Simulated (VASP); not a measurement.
# B17SeN17 (a cell with a defect) in VASP: a series of runs

B17SeN17 (a cell with a defect) is run at these levels: PBE; tasks: single point.

Everything below comes from runs of VASP 6.6.1. Logs are shortened: lines on timing, memory, paths and dates and some standing lists are left out, and cuts for length are marked.

## Step 1: The cell of the first run

The cell holds a defect, 35 atoms: a = 7.465 Å, b = 7.465 Å, c = 6.495 Å, α = 90.00°, β = 90.00°, γ = 120.00°.

## Step 2: Single point, PBE

INCAR reads:

```
  PREC = Accurate
  ENCUT = 520
  EDIFF = 1E-7
  ISMEAR = 0
  SIGMA = 0.01
  LREAL = Auto
  LASPH = T
  NELM = 60
  ALGO = Normal
  ISIF = 2
  LWAVE = F
  LCHARG = F
  GGA = PE
  NBANDS = 94
  NELECT = 144.0
```

KPOINTS reads:

```
Automatic mesh
0
Gamma
  1 1 1
  0.25 0.25 0.25
```

POSCAR reads:

```
B17SeN17
1.0
    7.4650312800      0.0000000000      0.0000000000
   -3.7325156400      6.4649067300      0.0000000000
    0.0000000000      0.0000000000      6.4954828800
B N Se
17 17 1
Direct
    0.1033103204      0.2006654377      0.2385926729
    0.2166565117      0.1319140450      0.7336796809
    0.1008788959      0.5295941544      0.2306297932
    0.2288693258      0.4718693944      0.8015190682
    0.1000436659      0.8650996162      0.2321501512
    0.2341598365      0.8023456562      0.7358984206
    0.4378685613      0.2032366000      0.2077912791
    0.5810610917      0.1317186236      0.7279890702
    0.4357224748      0.5369198387      0.1445934151
    0.4375104682      0.8650761008      0.2346341701
    0.5557650257      0.7938951304      0.8216688617
    0.7697685687      0.2007676578      0.2395018975
    0.8953909163      0.1247611099      0.7993637286
    0.7722456389      0.5364973104      0.1436901892
    0.9083834662      0.4714128990      0.7975444902
    0.7680668338      0.8637538595      0.2546152693
    0.9040175754      0.7934472861      0.8220608398
    0.1158816286      0.2425422662      0.7941636448
    0.2118088477      0.0872937280      0.2208630930
    0.1231513621      0.5783647197      0.7297358879
    0.2127597771      0.4206403312      0.2254034562
    0.1182119647      0.9106535503      0.7445496932
    0.2130453681      0.7545068143      0.2273502426
    0.5469228185      0.0875275617      0.2252862441
    0.4257663961      0.5881516589      0.8967521329
    0.5441104333      0.4172878779      0.1741306514
    0.4583335354      0.9096923496      0.7436442521
    0.5475061110      0.7546311975      0.2419187196
    0.7926455001      0.2422525207      0.7859042684
    0.8804449005      0.0896033990      0.2667528592
    0.8292137711      0.5881461020      0.8934878502
    0.8790836029      0.4205226448      0.2205363181
    0.7832497255      0.9008006181      0.8164072490
    0.8787241816      0.7546168526      0.2397305223
    0.4863364095      0.3087649502      0.6226807589
```

Potentials or basis: VASP PAW PBE potentials, release 64 (B, N, Se).

On the command line:

```sh
> cat potpaw_PBE.64/B/POTCAR potpaw_PBE.64/N/POTCAR potpaw_PBE.64/Se/POTCAR > POTCAR
> mpirun -np 1 vasp_std > vasp.out
```

OUTCAR:

```text
PREC = Accurate
   ENCUT = 520
   EDIFF = 1E-7
   ISMEAR = 0
   LREAL = Auto
   LASPH = T
   NELM = 60
   ISIF = 2
   GGA = PE
   NELECT = 144.0

 ion  position               nearest neighbor table
   1  0.103  0.201  0.239-  21 1.42  19 1.44  30 1.45
   2  0.217  0.132  0.734-  18 1.42  22 1.44  35 1.91
   3  0.101  0.530  0.231-  21 1.43  32 1.44  23 1.45
   4  0.229  0.472  0.802-  25 1.42  20 1.45  18 1.48
   5  0.100  0.865  0.232-  34 1.43  19 1.44  23 1.45
   6  0.234  0.802  0.736-  20 1.45  27 1.45  22 1.45
   7  0.438  0.203  0.208-  26 1.40  24 1.46  19 1.46
   8  0.581  0.132  0.728-  29 1.42  27 1.44  35 1.91
   9  0.436  0.537  0.145-  26 1.49  21 1.53  28 1.54  25 1.66
  10  0.438  0.865  0.235-  28 1.43  24 1.44  23 1.45
  11  0.556  0.794  0.822-  25 1.43  27 1.47  33 1.47
  12  0.770  0.201  0.240-  32 1.43  24 1.44  30 1.45
  13  0.895  0.125  0.799-  18 1.43  29 1.43  33 1.45
  14  0.772  0.536  0.144-  26 1.49  32 1.52  34 1.54  31 1.68
  15  0.908  0.471  0.798-  31 1.42  20 1.46  29 1.48
  16  0.768  0.864  0.255-  34 1.42  28 1.43  30 1.46
  17  0.904  0.793  0.822-  31 1.42  22 1.48  33 1.48
  18  0.116  0.243  0.794-   2 1.42  13 1.43   4 1.48
  19  0.212  0.087  0.221-   5 1.44   1 1.44   7 1.46
  20  0.123  0.578  0.730-   6 1.45   4 1.45  15 1.46
[... 12 lines left out ...]
  33  0.783  0.901  0.816-  13 1.45  11 1.47  17 1.48
  34  0.879  0.755  0.240-  16 1.42   5 1.43  14 1.54
  35  0.486  0.309  0.623-   8 1.91   2 1.91

  LATTYP: Found a hexagonal cell.
 ALAT       =     7.4650312800
 C/A-ratio  =     0.8701213212

  Lattice vectors:

 A1 = (   7.4650312800,   0.0000000000,   0.0000000000)
 A2 = (  -3.7325156400,   6.4649067300,   0.0000000000)
 A3 = (   0.0000000000,   0.0000000000,   6.4954828800)

Analysis of symmetry for initial positions (statically):
=====================================================================
 Subroutine PRICEL returns:
 Original cell was already a primitive cell.

 Routine SETGRP: Setting up the symmetry group for a
 hexagonal supercell.

 Subroutine GETGRP returns: Found  1 space group operations
 (whereof  1 operations were pure point group operations)
 out of a pool of 24 trial point group operations.

The static configuration has the point symmetry C_1 .

Analysis of symmetry for dynamics (positions and initial velocities):
=====================================================================
 Subroutine PRICEL returns:
 Original cell was already a primitive cell.

 Routine SETGRP: Setting up the symmetry group for a
 hexagonal supercell.

 Subroutine GETGRP returns: Found  1 space group operations
 (whereof  1 operations were pure point group operations)
 out of a pool of 24 trial point group operations.

The dynamic configuration has the point symmetry C_1 .

 Subroutine INISYM returns: Found  1 space group operations
 (whereof  1 operations are pure point group operations),
 and found     1 'primitive' translations

----------------------------------------------------------------------------------------

                                     Primitive cell

  volume of cell :     313.4768

  direct lattice vectors                    reciprocal lattice vectors
     7.465031280  0.000000000  0.000000000     0.133957912  0.077340636  0.000000000
    -3.732515640  6.464906730  0.000000000     0.000000000  0.154681273  0.000000000
     0.000000000  0.000000000  6.495482880     0.000000000  0.000000000  0.153953142

  length of vectors
     7.465031280  7.465031281  6.495482880     0.154681273  0.154681273  0.153953142

  position of ions in fractional coordinates (direct lattice)
     0.103310320  0.200665438  0.238592673
     0.216656512  0.131914045  0.733679681
     0.100878896  0.529594154  0.230629793
     0.228869326  0.471869394  0.801519068
     0.100043666  0.865099616  0.232150151
     0.234159836  0.802345656  0.735898421
[... 27 lines left out ...]
     0.878724182  0.754616853  0.239730522
     0.486336409  0.308764950  0.622680759

  ion indices of the primitive-cell ions
[... 55 lines left out ...]
 fundamental gap:      2.8561325694
 Fermi energy:         3.8890325837

 k-point     1 :       0.2500    0.2500    0.2500
  band No.  band energies     occupation
      1     -14.8879      2.00000
      2     -14.5019      2.00000
      3     -14.2392      2.00000
      4     -13.9713      2.00000
      5     -13.7968      2.00000
      6     -13.4415      2.00000
[... 76 lines left out ...]
     83       9.6142      0.00000
     84       9.7815      0.00000

 k-point     2 :      -0.2500    0.5000    0.2500
  band No.  band energies     occupation
      1     -14.8883      2.00000
      2     -14.5025      2.00000
      3     -14.2420      2.00000
      4     -13.9695      2.00000
      5     -13.7924      2.00000
      6     -13.4425      2.00000
[... 76 lines left out ...]
     83       9.6212      0.00000
     84       9.7809      0.00000

 k-point     3 :       0.5000    0.2500    0.2500
  band No.  band energies     occupation
      1     -14.9233      2.00000
      2     -14.4146      2.00000
      3     -14.2647      2.00000
      4     -13.9624      2.00000
      5     -13.8239      2.00000
      6     -13.3955      2.00000
[... 76 lines left out ...]
     83       9.7021      0.00000
     84       9.7824      0.00000

 k-point     4 :      -0.2500   -0.2500    0.2500
  band No.  band energies     occupation
      1     -14.8848      2.00000
      2     -14.4968      2.00000
      3     -14.2671      2.00000
      4     -13.9586      2.00000
      5     -13.7893      2.00000
      6     -13.4332      2.00000
[... 76 lines left out ...]
     83       9.6472      0.00000
     84       9.8164      0.00000

 k-point     5 :       0.2500    0.5000    0.2500
  band No.  band energies     occupation
      1     -14.8850      2.00000
      2     -14.4981      2.00000
      3     -14.2694      2.00000
      4     -13.9566      2.00000
      5     -13.7854      2.00000
      6     -13.4340      2.00000
[... 76 lines left out ...]
     83       9.6429      0.00000
     84       9.8479      0.00000

 k-point     6 :       0.5000   -0.2500    0.2500
  band No.  band energies     occupation
      1     -14.9232      2.00000
      2     -14.4152      2.00000
      3     -14.2652      2.00000
      4     -13.9605      2.00000
      5     -13.8248      2.00000
      6     -13.3949      2.00000
[... 76 lines left out ...]
     83       9.6941      0.00000
     84       9.7806      0.00000
 [bands above 84 left out]

------------------------ aborting loop because EDIFF is reached ----------------------------------------

  FORCE on cell =-STRESS in cart. coord.  units (eV):
  Direction    XX          YY          ZZ          XY          YZ          ZX
  --------------------------------------------------------------------------------------
  -------------------------------------------------------------------------------------
  Total       39.9468238     26.1891589     28.1320516      0.0795979      1.4064874      0.0222376
  in kB      204.1679170    133.8525948    143.7827052      0.4068240      7.1885468      0.1136562
  external PRESSURE =     160.6010724 kB  Pullay stress =       0.0000000 kB

 VOLUME and BASIS-vectors are now :
 -----------------------------------------------------------------------------
  energy-cutoff  :      520.00
  volume of cell :      313.48
      direct lattice vectors                 reciprocal lattice vectors
     7.465031280  0.000000000  0.000000000     0.133957912  0.077340636  0.000000000
    -3.732515640  6.464906730  0.000000000     0.000000000  0.154681273  0.000000000
     0.000000000  0.000000000  6.495482880     0.000000000  0.000000000  0.153953142

 POSITION                                       TOTAL-FORCE (eV/Angst)
 -----------------------------------------------------------------------------------
      0.02223      1.29728      1.54977        -0.140582      0.065473      0.043463
      1.12498      0.85281      4.76560         0.002296      0.009266      0.003350
     -1.22365      3.42378      1.49805        -0.180379      0.119969     -0.015697
     -0.05274      3.05059      5.20625         0.152937     -0.091773      0.070463
     -2.48217      5.59279      1.50793        -0.123865      0.121064      0.027083
     -1.24676      5.18709      4.78002         0.048094     -0.100651     -0.046528
[... 27 lines left out ...]
      3.74308      4.87853      1.55717         0.118925     -0.076664     -0.047093
      2.47805      1.99614      4.04461        -0.045342      0.035216     -0.108960
 -----------------------------------------------------------------------------------
    total drift:                               -0.004405     -0.017000     -0.006879

  FREE ENERGIE OF THE ION-ELECTRON SYSTEM (eV)
  ---------------------------------------------------
  free  energy   TOTEN  =      -286.1987078475 eV

  energy  without entropy=     -286.1987078475  energy(sigma->0) =     -286.19870785
```

It took 4.1 min on 1 thread of Intel Xeon Platinum 8488C (Sapphire Rapids), shared host; peak memory 0.42 GiB.

Results:

| Quantity | Value |
| --- | --- |
| Free energy | -286.1987 eV |
| Largest force | 0.287 eV/Å |

Forces in eV/Å, atoms in the order of the input:
```
B   -0.141  0.065  0.043
B    0.002  0.009  0.003
B   -0.180  0.120 -0.016
B    0.153 -0.092  0.070
B   -0.124  0.121  0.027
B    0.048 -0.101 -0.047
B   -0.177  0.057 -0.010
B   -0.019 -0.213  0.084
B   -0.086  0.049  0.015
B   -0.149  0.142  0.010
B    0.044 -0.252  0.130
B   -0.159  0.089 -0.044
B   -0.012 -0.053 -0.075
B   -0.127  0.087 -0.054
B    0.133 -0.035 -0.002
B   -0.129  0.123  0.017
B   -0.036  0.031 -0.029
N    0.000  0.050 -0.055
N    0.155 -0.105  0.085
N   -0.196  0.105  0.002
N    0.185 -0.104 -0.083
N   -0.002 -0.001  0.039
N    0.122 -0.083 -0.025
N    0.119 -0.121 -0.009
N   -0.042  0.167 -0.084
N    0.110 -0.061  0.036
N   -0.084  0.258 -0.032
N    0.106 -0.084 -0.062
N    0.017  0.120  0.064
N    0.188 -0.119  0.048
N   -0.028 -0.093  0.055
N    0.150 -0.091  0.076
N    0.085  0.057 -0.024
N    0.119 -0.077 -0.047
Se  -0.045  0.035 -0.109
```

Caveat: the cell carries a net charge on a neutralising background, which shifts energy and pressure; the cell is charged against a uniform background, so pressure and absolute levels hang on convention.

## Step 3: Single point, PBE

INCAR reads:

```
SYSTEM = B17SeN17
  PREC = Accurate
  ENCUT = 520
  EDIFF = 1E-7
  ISMEAR = 0
  SIGMA = 0.01
  LREAL = Auto
  LASPH = .True.
  NELM = 100
  ALGO = Normal
  ISIF = 2
  LWAVE = .False.
  LCHARG = .False.
  GGA = PE
  NBANDS = 94
```

KPOINTS is that of step 2.

POSCAR reads:

```
B17SeN17
1.0
    7.4650312800      0.0000000000      0.0000000000
   -3.7325156400      6.4649067300      0.0000000000
    0.0000000000      0.0000000000      6.4954828800
B N Se
17 17 1
Direct
    0.1047343528      0.2186529820      0.2522416324
    0.2106215916      0.1129708305      0.7536336093
    0.1045615982      0.5517438522      0.2488414452
    0.2211249332      0.4446802412      0.7277045226
    0.1044843115      0.8850830159      0.2541575724
    0.2302798856      0.7843076465      0.7450946535
    0.4382037613      0.2193613051      0.2684531379
    0.5790626794      0.1148464469      0.7448682717
    0.4382624437      0.5520885362      0.2653215824
    0.4378861575      0.8851131054      0.2537722340
    0.5565255042      0.7670654141      0.7464661035
    0.7713414853      0.2186614106      0.2526484593
    0.8877306651      0.1008829161      0.7152251852
    0.7711169963      0.5520231804      0.2652805707
    0.9000915694      0.4465705222      0.7225145511
    0.7712919724      0.8851189860      0.2524063915
    0.8890769594      0.7678211252      0.7443981802
    0.1062609043      0.2197102814      0.7173963974
    0.2153747082      0.1077512738      0.2592467276
    0.1203974694      0.5624987750      0.7259252484
    0.2156186986      0.4411317278      0.2514919490
    0.1167178284      0.8926933926      0.7479266911
    0.2153094240      0.7744157101      0.2508656468
    0.5484848411      0.1078801106      0.2599216762
    0.4359722137      0.5444933425      0.7466880115
    0.5489065643      0.4419450414      0.2818298021
    0.4536948998      0.8924033126      0.7505631969
    0.5488165326      0.7746968928      0.2551259644
    0.7899725714      0.2205823353      0.7062539807
    0.8820963397      0.1078660987      0.2454413495
    0.7883247963      0.5479923861      0.7440468048
    0.8817110131      0.4410278772      0.2510909949
    0.7785355003      0.8795570469      0.7381105584
    0.8820006764      0.7744705038      0.2551326806
    0.4991459011      0.3205767112      0.8339436147
```

Potentials or basis: VASP PAW PBE potentials, release 64 (B, N, Se).

On the command line:

```sh
> cat potpaw_PBE.64/B/POTCAR potpaw_PBE.64/N/POTCAR potpaw_PBE.64/Se/POTCAR > POTCAR
> mpirun -np 1 vasp_std > vasp.out
```

Wall time 3.7 min (1 thread of Intel Xeon Platinum 8488C (Sapphire Rapids), shared host); peak memory 0.42 GiB.

Results (log left out):

```
Free energy            : -295.9661 eV
Pressure               : 10.5 GPa
Largest force          : 0.336 eV/Å
Band gap on the k mesh : 2.46 eV
```

Forces in eV/Å, atoms in the order of the input:
```
B   -0.185  0.115 -0.002
B    0.117  0.188 -0.069
B   -0.183  0.110  0.004
B    0.310 -0.068  0.007
B   -0.170  0.109 -0.018
B    0.325 -0.048  0.013
B   -0.173  0.100  0.002
B    0.013 -0.219  0.051
B   -0.184  0.121 -0.019
B   -0.179  0.134  0.022
B   -0.006 -0.198 -0.027
B   -0.193  0.095  0.004
B    0.260 -0.019  0.039
B   -0.193  0.076  0.012
B    0.286 -0.174 -0.035
B   -0.190  0.120 -0.010
B   -0.105  0.082  0.002
N   -0.232 -0.020 -0.049
N    0.196 -0.095  0.006
N   -0.314  0.111  0.010
N    0.173 -0.122  0.012
N   -0.041 -0.028  0.112
N    0.177 -0.114 -0.012
N    0.187 -0.124  0.002
N   -0.175  0.238  0.040
N    0.222 -0.103  0.021
N   -0.160  0.130 -0.054
N    0.186 -0.129  0.016
N   -0.125  0.191  0.038
N    0.176 -0.115  0.000
N   -0.027 -0.138 -0.044
N    0.169 -0.089  0.004
N   -0.108  0.047  0.020
N    0.184 -0.091  0.009
Se  -0.036 -0.074 -0.106
```

Stress tensor (GPa, compression positive):
```
21.35 -0.22 -0.10
-0.22  4.71  0.18
-0.10  0.18  5.51
```

Levels at points of the mesh, in eV from the valence-band top:
```csv
k point,band 67,band 68,band 69,band 70,band 71,band 72,band 73,band 74,band 75,band 76
"(0.25, 0.25, 0.25)",-1.08,-0.92,-0.75,-0.25,-0.03,2.50,3.93,4.12,4.34,4.73
```

## Step 4: Single point, PBE, collinear spin

INCAR reads:

```
ALGO = Normal
EDIFF = 1E-6
ENCUT = 520
GGA = PE
ISIF = 2
ISMEAR = 0
ISPIN = 2
LASPH = T
LCHARG = T
LELF = T
LORBIT = 11
LREAL = Auto
LVHAR = T
LWAVE = F
MAGMOM = 0 0.01 0 0.01 0 0 0 0.02 0 0 0 0 0 0 0.01 0 0 0.02 0.01 0.05 0 0.02 0 0.01 0.36 0 0.03 0 0.01 0 0.34 0 0.02 0 0.17
NBANDS = 98
NELM = 150
NUPDOWN = 2.0
PREC = Accurate
SIGMA = 0.01
```

KPOINTS is that of step 3.

POSCAR reads:

```
B17SeN17
1.0
    7.4650312800      0.0000000000      0.0000000000
   -3.7325156400      6.4649067300      0.0000000000
    0.0000000000      0.0000000000      6.4954828800
B N Se
17 17 1
Direct
    0.1131853024      0.2151196458      0.2415602123
    0.2009348419      0.1085254380      0.7480636699
    0.1131726860      0.5482821221      0.2514941096
    0.2149732917      0.4452855916      0.7852106166
    0.1129379061      0.8816582926      0.2403359878
    0.2178212137      0.7809907695      0.7613550995
    0.4468975131      0.2157357003      0.2210202712
    0.5640603877      0.1089519249      0.7414612418
    0.4470860465      0.5487221805      0.2318319053
    0.4466641777      0.8816442970      0.2427407688
    0.5505028451      0.7761268681      0.7729976132
    0.7797555218      0.2150915732      0.2429137029
    0.8815711811      0.1075027646      0.7863543262
    0.7795638070      0.5487406173      0.2316962016
    0.8854234105      0.4450148169      0.7783478316
    0.7798044383      0.8816606482      0.2471741199
    0.8806382242      0.7747829930      0.7711548987
    0.1010521471      0.2218427633      0.7888575507
    0.2235265653      0.1040987668      0.2270590039
    0.1081103513      0.5593758754      0.7736027762
    0.2242746669      0.4375310744      0.2485746252
    0.1052240529      0.8904860130      0.7618903128
    0.2239868876      0.7710653064      0.2473880056
    0.5573747342      0.1041013477      0.2299016073
    0.4313872713      0.5610721338      0.7918859418
    0.5579413855      0.4387416375      0.2123328250
    0.4407123085      0.8909294534      0.7583721793
    0.5574319076      0.7710736909      0.2471660653
    0.7773952388      0.2216483024      0.7818483368
    0.8906436526      0.1044951252      0.2516876664
    0.7837617328      0.5589342964      0.7739433932
    0.8901888734      0.4377050835      0.2467827769
    0.7719190071      0.8873550614      0.7725574885
    0.8906496001      0.7712085453      0.2441201926
    0.4708178409      0.2887046936      0.6323752420
```

On the command line:

```sh
> cat potpaw_PBE.64/B/POTCAR potpaw_PBE.64/N/POTCAR potpaw_PBE.64/Se/POTCAR > POTCAR
> mpirun -np 1 vasp_std > vasp.out
```

Wall time 9 min (1 thread of Intel Xeon Platinum 8488C (Sapphire Rapids), shared host); peak memory 0.65 GiB.

It converged, with:

```
Free energy                                           : -294.2681 eV
Pressure                                              : 12.6 GPa
Largest force                                         : 0.280 eV/Å
Net moment                                            : 2.00 μB per cell
Site moments                                          : B +0.00, +0.03, -0.00, +0.01 (each value once); N +0.02, +0.01, +0.05, +0.00, +0.04, +0.45, +0.03, -0.00, +0.43 (each value once); Se +0.31 μB
Valence electrons inside the program's atomic spheres : B 2.20, 2.15, 2.25, 2.21, 2.19, 2.23, 2.27, 2.24 (each value once); N 4.07, 4.04, 4.03, 3.88, 3.89, 4.05 (each value once); Se 4.00
```

Forces on the atoms (eV/Å):
```
B   -0.174  0.096  0.024
B   -0.053 -0.031  0.051
B   -0.195  0.120 -0.003
B    0.153  0.021  0.025
B   -0.146  0.115 -0.002
B    0.192 -0.154 -0.007
B   -0.173  0.091 -0.018
B   -0.027 -0.119  0.065
B   -0.176  0.112  0.024
B   -0.179  0.114 -0.012
B    0.081 -0.174  0.069
B   -0.180  0.117 -0.023
B    0.226 -0.043 -0.053
B   -0.164  0.112 -0.005
B    0.270  0.061 -0.002
B   -0.193  0.110  0.007
B   -0.136 -0.102 -0.045
N   -0.130  0.017 -0.023
N    0.177 -0.110 -0.013
N   -0.279 -0.002  0.023
N    0.188 -0.104 -0.023
N    0.100  0.075 -0.035
N    0.159 -0.107  0.015
N    0.177 -0.109  0.027
N   -0.029 -0.007 -0.057
N    0.160 -0.107 -0.012
N   -0.069  0.137 -0.027
N    0.178 -0.106 -0.009
N   -0.154  0.101 -0.019
N    0.181 -0.111  0.002
N   -0.048  0.088  0.040
N    0.191 -0.124  0.016
N   -0.081  0.095 -0.018
N    0.166 -0.120  0.005
Se  -0.011  0.048  0.013
```

Stress tensor (GPa, compression positive):
```
18.52 -0.24 -0.06
-0.24 12.47 -0.11
-0.06 -0.11  6.91
```

Caveat: the k points lie up to 0.49 Å⁻¹ apart; the total moment is fixed, so each spin has its own Fermi level and the state may be an excited one.
